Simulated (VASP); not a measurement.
# NbAs (F-43m) in VASP: single point with PBE

Aim: the single point of NbAs with PBE.

Program: VASP 6.6.1. These are calculated values, not measurements. Logs are shortened: lines on timing, memory, paths and dates and some standing lists are left out, and cuts for length are marked.

### Step 1. The cell of the first run

Symmetry: F-43m, No. 216, cubic system. Conventional cell: a = 6.001 Å, b = 6.001 Å, c = 6.001 Å, α = 90.00°, β = 90.00°, γ = 90.00°. Nb (site symmetry -43m) has 4 As at 2.60 Å within 3.4 Å. Within 3.4 Å of As (site symmetry -43m) lie 4 Nb at 2.60 Å.

### Step 2. Single point, PBE, collinear spin

The input, INCAR:

```
SYSTEM = NbAs
PREC = Accurate ; ENCUT = 500
EDIFF = 1E-6 ; ISMEAR = 0
SIGMA = 0.1 ; LREAL = .False.
LASPH = .True. ; NELM = 200
ALGO = Normal ; ISIF = 2
LWAVE = .False. ; LCHARG = .False.
ISPIN = 2 ; MAGMOM = 1 -1 0 0
LORBIT = 11 ; LMAXMIX = 4
GGA = PE ; NBANDS = 30
GGA_COMPAT = .False.
```

The input, KPOINTS:

```
regular mesh
0
Gamma
  12 12 6
  0 0 0
```

The input, POSCAR:

```
NbAs
1.0
    0.0000000000      3.0006127474      3.0006127474
    3.0006127474      0.0000000000      3.0006127474
    6.0012254947      6.0012254947      0.0000000000
Nb As
2 2
Direct
    1.0000000000      0.0000000000      0.0000000000
    1.0000000000      0.0000000000      0.5000000000
    0.2500000000      0.2500000000      0.1250000000
    0.2500000000      0.2500000000      0.6250000000
```

Potentials or basis: VASP PAW PBE potentials, release 64 (Nb_sv, As).

Command:

```
$ cat potpaw_PBE.64/Nb_sv/POTCAR potpaw_PBE.64/As/POTCAR > POTCAR
$ mpirun -np 1 vasp_std > vasp.out
```

OUTCAR:

```text
SYSTEM = NbAs
   PREC = Accurate
   ENCUT = 500
   EDIFF = 1E-6
   ISMEAR = 0
   LREAL = .False.
   LASPH = .True.
   NELM = 200
   ISIF = 2
   ISPIN = 2
   LORBIT = 11
   GGA = PE

 ion  position               nearest neighbor table
   1  0.000  0.000  0.000-   4 2.60   3 2.60   3 2.60   3 2.60
   2  0.000  0.000  0.500-   3 2.60   4 2.60   4 2.60   4 2.60
   3  0.250  0.250  0.125-   2 2.60   1 2.60   1 2.60   1 2.60
   4  0.250  0.250  0.625-   1 2.60   2 2.60   2 2.60   2 2.60

  LATTYP: Found a trigonal (rhomboedric) cell.
 ALAT       =     7.3499701467
 COS(alpha) =     0.8333333333

  Lattice vectors:

 A1 = (   6.0012254947,   3.0006127473,  -3.0006127474)
 A2 = (   3.0006127473,   3.0006127473,  -6.0012254948)
 A3 = (   3.0006127473,   6.0012254947,  -3.0006127474)

Analysis of symmetry for initial positions (statically):
=====================================================================
 Subroutine PRICEL returns following result:

  LATTYP: Found a face centered cubic cell.
 ALAT       =     6.0012254948
[... 12 lines left out ...]
 Subroutine GETGRP returns: Found  6 space group operations
 (whereof  6 operations were pure point group operations)
 out of a pool of 12 trial point group operations.

The static configuration has the point symmetry C_3v.

Analysis of symmetry for dynamics (positions and initial velocities):
=====================================================================
 Subroutine PRICEL returns following result:

  LATTYP: Found a face centered cubic cell.
 ALAT       =     6.0012254948
[... 12 lines left out ...]
 Subroutine GETGRP returns: Found  6 space group operations
 (whereof  6 operations were pure point group operations)
 out of a pool of 12 trial point group operations.

The dynamic configuration has the point symmetry C_3v.

Analysis of structural, dynamic, and magnetic symmetry:
=====================================================================
 Subroutine PRICEL returns following result:

  LATTYP: Found a face centered cubic cell.
 ALAT       =     6.0012254948
[... 12 lines left out ...]
 Subroutine GETGRP returns: Found  6 space group operations
 (whereof  6 operations were pure point group operations)
 out of a pool of 12 trial point group operations.

The overall configuration has the point symmetry C_3v.

 Subroutine INISYM returns: Found  6 space group operations
 (whereof  6 operations are pure point group operations),
 and found     2 'primitive' translations

----------------------------------------------------------------------------------------

                                     Primitive cell

  volume of cell :      54.0331

  direct lattice vectors                    reciprocal lattice vectors
     0.000000000  3.000612747  3.000612747    -0.166632632  0.166632632  0.166632632
     3.000612747  0.000000000  3.000612747     0.166632632 -0.166632632  0.166632632
[... 142 lines left out ...]
 number of electron      35.9999998 magnetization       0.0000000

 number of electron      35.9999998 magnetization      -0.0000000

 Free energy of the ion-electron system (eV)
  ---------------------------------------------------
  ext. energy  EPLUGINS =         0.00000000
  ---------------------------------------------------
  free energy    TOTEN  =       -28.42023841 eV

  energy without entropy =      -28.39890539  energy(sigma->0) =      -28.40957190

 E-fermi :   4.9245     XC(G=0):  -9.4887

 val. band max:        4.9198587988   @ k =  -0.4167   0.1667   0.0000
 cond. band min:       4.9303641476   @ k =  -0.0833   0.2500   0.1667
 fundamental gap:      0.0105053488
 Fermi energy:         4.9244790785

 spin component 1

 k-point     1 :       0.0000    0.0000    0.0000
  band No.  band energies     occupation
      1     -50.7602      1.00000
      2     -50.3074      1.00000
      3     -26.8676      1.00000
      4     -26.8398      1.00000
      5     -26.8398      1.00000
      6     -26.3364      1.00000
[... 781 lines left out ...]
     29      12.4647      0.00000
     30      12.7570      0.00000

 [... further k-points ...]

 spin component 2

 k-point     1 :       0.0000    0.0000    0.0000
  band No.  band energies     occupation
      1     -50.7602      1.00000
      2     -50.3074      1.00000
      3     -26.8676      1.00000
      4     -26.8398      1.00000
      5     -26.8398      1.00000
      6     -26.3364      1.00000
[... 781 lines left out ...]
     29      12.4647      0.00000
     30      12.7570      0.00000

 [... further k-points ...]

------------------------ aborting loop because EDIFF is reached ----------------------------------------

  FORCE on cell =-STRESS in cart. coord.  units (eV):
  Direction    XX          YY          ZZ          XY          YZ          ZX
  --------------------------------------------------------------------------------------
  -------------------------------------------------------------------------------------
  Total       -4.2743677     -4.2743677     -4.2743677      0.0874845     -0.0874845     -0.0874845
  in kB      -63.3713010    -63.3713010    -63.3713010      1.2970361     -1.2970361     -1.2970361
  external PRESSURE =     -63.3713010 kB  Pullay stress =       0.0000000 kB

 VOLUME and BASIS-vectors are now :
 -----------------------------------------------------------------------------
  energy-cutoff  :      500.00
  volume of cell :      108.07
      direct lattice vectors                 reciprocal lattice vectors
     0.000000000  3.000612747  3.000612747    -0.166632632  0.166632632  0.166632632
     3.000612747  0.000000000  3.000612747     0.166632632 -0.166632632  0.166632632
     6.001225495  6.001225495  0.000000000     0.083316316  0.083316316 -0.083316316

 POSITION                                       TOTAL-FORCE (eV/Angst)
 -----------------------------------------------------------------------------------
      0.00000      0.00000      0.00000         0.043652      0.043652     -0.043652
      3.00061      3.00061      0.00000         0.043652      0.043652     -0.043652
      1.50031      1.50031      1.50031        -0.043652     -0.043652      0.043652
      4.50092      4.50092      1.50031        -0.043652     -0.043652      0.043652
 -----------------------------------------------------------------------------------
    total drift:                                0.000156      0.000156     -0.000156

  FREE ENERGIE OF THE ION-ELECTRON SYSTEM (eV)
  ---------------------------------------------------
  free  energy   TOTEN  =       -28.4202384107 eV

  energy  without entropy=      -28.3989053871  energy(sigma->0) =      -28.40957190

 total charge

# of ion       s       p       d       tot
------------------------------------------
    1        2.152   5.960   2.445  10.556
    2        2.152   5.960   2.445  10.556
    3        1.205   1.612   0.047   2.864
    4        1.205   1.612   0.047   2.864
--------------------------------------------------
tot          6.715  15.143   4.984  26.841

 magnetization (x)

# of ion       s       p       d       tot
------------------------------------------
    1        0.009   0.005   0.650   0.664
    2       -0.009  -0.005  -0.650  -0.664
    3       -0.003  -0.026   0.008  -0.022
    4        0.003   0.026  -0.008   0.022
--------------------------------------------------
tot          0.000   0.000   0.000   0.000
```

OSZICAR:

```text
N       E                     dE             d eps       ncg     rms          rms(c)
DAV:   1     0.306594546657E+03    0.30659E+03   -0.17230E+04 11944   0.108E+03
DAV:   2    -0.599070774455E+01   -0.31259E+03   -0.30109E+03 15040   0.376E+02
DAV:   3    -0.286618687435E+02   -0.22671E+02   -0.22107E+02 19408   0.810E+01
DAV:   4    -0.306945074893E+02   -0.20326E+01   -0.20091E+01 19208   0.198E+01
DAV:   5    -0.307305498755E+02   -0.36042E-01   -0.36021E-01 17348   0.251E+00    0.989E+00
DAV:   6    -0.283342813058E+02    0.23963E+01   -0.81067E+00 17250   0.162E+01    0.325E+00
DAV:   7    -0.284073712000E+02   -0.73090E-01   -0.66770E-01 17132   0.497E+00    0.204E+00
DAV:   8    -0.284165025842E+02   -0.91314E-02   -0.74996E-02 16678   0.138E+00    0.118E+00
DAV:   9    -0.284188965553E+02   -0.23940E-02   -0.25370E-02 16616   0.791E-01    0.310E-01
DAV:  10    -0.284197406170E+02   -0.84406E-03   -0.21422E-03 16600   0.280E-01    0.151E-01
DAV:  11    -0.284201033083E+02   -0.36269E-03   -0.77328E-04 17450   0.107E-01    0.728E-02
DAV:  12    -0.284202303444E+02   -0.12704E-03   -0.53446E-04 15812   0.711E-02    0.212E-02
DAV:  13    -0.284202383506E+02   -0.80062E-05   -0.47949E-05 19232   0.289E-02    0.120E-02
DAV:  14    -0.284202384107E+02   -0.60110E-07   -0.51764E-06 13156   0.832E-03
   1 F= -.28420238E+02 E0= -.28409572E+02  d E =-.213330E-01  mag=     0.0000
```

Wall time 16 min (1 thread of Oxide Virtual Turin-like, shared host); peak memory 0.55 GiB.

Results:

- Free energy: -28.4202 eV
- Pressure: -6.3 GPa
- Band gap on the k mesh: zero (filled and empty bands overlap)
- Net moment: 0.00 μB per cell
- Site moments: Nb +0.66, -0.66; As -0.02, +0.02 μB
- Valence electrons inside the program's atomic spheres: Nb 10.56; As 2.86

Levels at points of the mesh, in eV from the Fermi level:
Spin up:
| k point | band 14 | band 15 | band 16 | band 17 | band 18 | band 19 | band 20 | band 21 | band 22 | band 23 |
| --- | --- | --- | --- | --- | --- | --- | --- | --- | --- | --- |
| (0.00, 0.00, 0.00) | -3.08 | -2.70 | -2.70 | -0.11 | -0.11 | 0.61 | 0.73 | 0.73 | 2.00 | 3.01 |
| (0.50, 0.00, 0.00) | -2.72 | -1.95 | -1.94 | -0.74 | 0.21 | 0.27 | 0.60 | 0.96 | 1.05 | 1.35 |
| (0.00, 0.00, 0.50) | -2.95 | -2.77 | -2.77 | -0.29 | -0.29 | 0.48 | 0.48 | 2.33 | 2.44 | 3.76 |
| (0.50, 0.00, 0.50) | -2.67 | -2.47 | -2.29 | -0.48 | -0.27 | 0.18 | 0.41 | 0.83 | 0.84 | 2.27 |
Spin down:
```
           k point  band 14  band 15  band 16  band 17  band 18  band 19  band 20  band 21  band 22  band 23
(0.00, 0.00, 0.00)    -3.08    -2.70    -2.70    -0.11    -0.11     0.61     0.73     0.73     2.00     3.01
(0.50, 0.00, 0.00)    -2.72    -1.95    -1.94    -0.74     0.21     0.27     0.60     0.96     1.05     1.35
(0.00, 0.00, 0.50)    -2.95    -2.77    -2.77    -0.29    -0.29     0.48     0.48     2.33     2.44     3.76
(0.50, 0.00, 0.50)    -2.67    -2.47    -2.29    -0.48    -0.27     0.18     0.41     0.83     0.84     2.27
```

Caveat: the cell stands under tension.
